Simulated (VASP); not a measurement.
# F (Fd-3m) in VASP: further runs, part 2 of 2

VASP 6.6.1. The steps go on from the part before.

**6. Single point, LDA (12.68 Å³/atom)**

This run uses another cell than the first one, of 12.68 Å³/atom.

The input, INCAR:

```
PREC = Accurate ; ENCUT = 520
EDIFF = 1E-7 ; ISMEAR = -1
SIGMA = 0.1 ; LREAL = F
LASPH = T ; NELM = 60
ALGO = Normal ; ISIF = 2
LWAVE = F ; LCHARG = F
NBANDS = 14
```

The input, KPOINTS:

```
regular mesh
0
Gamma
  14 14 14
```

The input, POSCAR:

```
F
1.0
    0.0000000000      2.3319331610      2.3319331610
    2.3319331610      0.0000000000      2.3319331610
    2.3319331610      2.3319331610      0.0000000000
F
2
Direct
   -0.1250000000     -0.1250000000     -0.1250000000
    0.1250000000      0.1250000000      0.1250000000
```

Potentials or basis: VASP PAW LDA potentials, release 64 (F).

On the command line:

```
$ cat potpaw_LDA.64/F/POTCAR > POTCAR
$ mpirun -np 1 vasp_std > vasp.out
```

OUTCAR:

```text
PREC = Accurate
   ENCUT = 520
   EDIFF = 1E-7
   ISMEAR = -1
   LREAL = F
   LASPH = T
   NELM = 60
   ISIF = 2

 ion  position               nearest neighbor table
   1  0.875  0.875  0.875-
   2  0.125  0.125  0.125-

  LATTYP: Found a face centered cubic cell.
 ALAT       =     4.6638663220

  Lattice vectors:

 A1 = (   0.0000000000,   2.3319331610,   2.3319331610)
 A2 = (   2.3319331610,   0.0000000000,   2.3319331610)
 A3 = (   2.3319331610,   2.3319331610,   0.0000000000)

Analysis of symmetry for initial positions (statically):
=====================================================================
 Subroutine PRICEL returns:
 Original cell was already a primitive cell.

 Routine SETGRP: Setting up the symmetry group for a
 face centered cubic supercell.

 Subroutine GETGRP returns: Found 48 space group operations
 (whereof 12 operations were pure point group operations)
 out of a pool of 48 trial point group operations.

The static configuration has the point symmetry D_3d.
 The point group associated with its full space group is O_h .

Analysis of symmetry for dynamics (positions and initial velocities):
=====================================================================
 Subroutine PRICEL returns:
 Original cell was already a primitive cell.

 Routine SETGRP: Setting up the symmetry group for a
 face centered cubic supercell.

 Subroutine GETGRP returns: Found 48 space group operations
 (whereof 12 operations were pure point group operations)
 out of a pool of 48 trial point group operations.

The dynamic configuration has the point symmetry D_3d.
 The point group associated with its full space group is O_h .

 Subroutine INISYM returns: Found 48 space group operations
 (whereof 12 operations are pure point group operations),
 and found     1 'primitive' translations

----------------------------------------------------------------------------------------

[... 121 lines left out ...]
   LEPSILON=     F    determine dielectric tensor
   LRPA    =     F    only Hartree local field effects (RPA)
 non-spin polarized calculation
  energy-cutoff  :      520.00
  volume of cell :       25.36
 maximum number of plane-waves:       701
 NGX is ok and might be reduce to    28

 number of electron      13.9999999 magnetization

 Free energy of the ion-electron system (eV)
  ---------------------------------------------------
  ext. energy  EPLUGINS =         0.00000000
  ---------------------------------------------------
  free energy    TOTEN  =        -2.78787555 eV

  energy without entropy =       -2.63372288  energy(sigma->0) =       -2.71079921

 E-fermi :  -4.2060     XC(G=0):  -9.5181

 val. band max:       -4.2169934400   @ k =  -0.3571   0.2857   0.0714
 cond. band min:      -4.2049594436   @ k =  -0.3571   0.2857   0.1429
 fundamental gap:      0.0120339964
 Fermi energy:        -4.2060386475

 k-point     1 :       0.0000    0.0000    0.0000
  band No.  band energies     occupation
      1     -26.6312      2.00000
      2     -22.8107      2.00000
      3      -7.2282      2.00000
      4      -7.2282      2.00000
      5      -7.2282      2.00000
      6      -5.1011      1.99974
      7      -5.1011      1.99974
      8      -5.1011      1.99974
      9       5.4135      0.00000
     10      20.2846      0.00000
     11      20.2846      0.00000
     12      20.2846      0.00000
     13      21.6132      0.00000
     14      21.6132      0.00000
[... 377 lines left out ...]
      1     -26.1722      2.00000
      2     -23.3565      2.00000
      3      -7.9424      2.00000
      4      -7.7954      2.00000
      5      -7.1095      2.00000
      6      -5.3745      1.99998
      7      -4.5269      1.92229
      8      -4.4947      1.89436
      9       7.2016      0.00000
     10      14.5543      0.00000
     11      17.8953      0.00000
     12      18.5818      0.00000
     13      21.6109      0.00000
     14      23.1709      0.00000

 [... further k-points ...]

------------------------ aborting loop because EDIFF is reached ----------------------------------------

  FORCE on cell =-STRESS in cart. coord.  units (eV):
  Direction    XX          YY          ZZ          XY          YZ          ZX
  --------------------------------------------------------------------------------------
  -------------------------------------------------------------------------------------
  Total       -0.0845755     -0.0845755     -0.0845755     -0.0000000      0.0000000     -0.0000000
  in kB       -5.3428952     -5.3428952     -5.3428952     -0.0000000      0.0000000     -0.0000000
  external PRESSURE =      -5.3428952 kB  Pullay stress =       0.0000000 kB

 VOLUME and BASIS-vectors are now :
 -----------------------------------------------------------------------------
  energy-cutoff  :      520.00
  volume of cell :       25.36
      direct lattice vectors                 reciprocal lattice vectors
     0.000000000  2.331933161  2.331933161    -0.214414379  0.214414379  0.214414379
     2.331933161  0.000000000  2.331933161     0.214414379 -0.214414379  0.214414379
     2.331933161  2.331933161  0.000000000     0.214414379  0.214414379 -0.214414379

 POSITION                                       TOTAL-FORCE (eV/Angst)
 -----------------------------------------------------------------------------------
      4.08088      4.08088      4.08088         0.000000      0.000000     -0.000000
      0.58298      0.58298      0.58298        -0.000000     -0.000000      0.000000
 -----------------------------------------------------------------------------------
    total drift:                                0.000000      0.000000     -0.000000

  FREE ENERGIE OF THE ION-ELECTRON SYSTEM (eV)
  ---------------------------------------------------
  free  energy   TOTEN  =        -2.7878755457 eV

  energy  without entropy=       -2.6337228810  energy(sigma->0) =       -2.71079921
```

OSZICAR:

```text
N       E                     dE             d eps       ncg     rms          rms(c)
DAV:   1     0.608997826238E+02    0.60900E+02   -0.83255E+03  2992   0.952E+02
DAV:   2    -0.102235111177E+01   -0.61922E+02   -0.59689E+02  3610   0.222E+02
DAV:   3    -0.278223476238E+01   -0.17599E+01   -0.17363E+01  3530   0.338E+01
DAV:   4    -0.278828807051E+01   -0.60533E-02   -0.60531E-02  3596   0.232E+00
DAV:   5    -0.278831240303E+01   -0.24333E-04   -0.24332E-04  3566   0.129E-01    0.288E-01
DAV:   6    -0.278779908954E+01    0.51331E-03   -0.12503E-03  3518   0.343E-01    0.161E-01
DAV:   7    -0.278785308011E+01   -0.53991E-04   -0.10578E-04  3578   0.101E-01    0.784E-02
DAV:   8    -0.278787551600E+01   -0.22436E-04   -0.54458E-06  3506   0.309E-02    0.224E-03
DAV:   9    -0.278787554569E+01   -0.29698E-07   -0.22950E-08  2836   0.162E-03
   1 F= -.27878755E+01 E0= -.27107992E+01  d E =-.154153E+00
```

stdout:

```text
POSCAR found type information on POSCAR F
 POSCAR found :  1 types and       2 ions
 scaLAPACK will be used
 LDA part: xc-table for (Slater(with rela. corr.)+CA(PZ))
 , standard interpolation
 POSCAR, INCAR and KPOINTS ok, starting setup
 FFT: planning ... GRIDC
 FFT: planning ... GRID_SOFT
 FFT: planning ... GRID
 WAVECAR not read
 entering main loop
```

It took 16 s on 1 thread of AMD EPYC 9R45 (Zen 5), shared host; peak memory 0.11 GiB.

Results:

| Item | Value |
| --- | --- |
| Free energy | -2.7879 eV |
| Pressure | -0.5 GPa |
| Band gap on the k mesh | zero (bands 7 and 8 overlap by 1.24 eV) |
